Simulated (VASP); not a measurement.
Here is a VASP 6.6.1 calculation.

Contents of INCAR:

```
PREC = Accurate
ENCUT = 500
EDIFF = 1E-7
ISMEAR = 0
SIGMA = 0.15
LREAL = False
LASPH = True
NELM = 200
ALGO = Normal
ISIF = 3
LWAVE = False
LCHARG = False
ISPIN = 2
MAGMOM = 1 1 0 0
LORBIT = 11
LMAXMIX = 4
GGA = PE
IBRION = 2
NSW = 36
EDIFFG = -0.08
GGA_COMPAT = False
NELMIN = 4
```

KPOINTS

```
regular mesh
0
Gamma
  5 5 2
```

File POSCAR:

```
Ti2TeS
1.0
    3.2349383900      0.0000000000      0.0000000000
   -1.6174691900      2.8015388200      0.0000000000
    0.0000000000      0.0000000000      8.7926380200
Ti Te S
2 1 1
Direct
    0.6666666700      0.3333333300      0.3100000000
    0.6666666700      0.3333333300      0.6900000000
    0.0000000000      0.0000000000      0.5000000000
    0.6666666700      0.3333333300      0.0000000000
```

Potentials or basis: VASP PAW PBE potentials, release 64 (Ti_sv, Te, S).

The run is started by

```sh
$ cat potpaw_PBE.64/Ti_sv/POTCAR potpaw_PBE.64/Te/POTCAR potpaw_PBE.64/S/POTCAR > POTCAR
$ mpirun -np 1 vasp_std > vasp.out
```

Task: Estimate the relaxed cell.

Result: a = 3.607 Å, b = 3.607 Å, c = 8.122 Å, α = 90.00°, β = 90.00°, γ = 120.00°.

Task: Predict the relaxed volume.

Result: 22.88 Å³/atom.

Task: Estimate the space group after relaxing (to 0.1 Å).

Result: P-6m2 (No. 187).

Stress tensor (GPa, compression positive):
```
-0.25  0.00  0.00
 0.00 -0.25  0.00
 0.00  0.00  0.26
```

Caveat: the k points lie up to 0.40 Å⁻¹ apart in the final cell.

Cost: the PBE cell relaxation behind this (4 atoms in its input) took 14 min of wall time on one MPI rank of Intel Xeon 8259CL. The host was shared, so the time is rough.
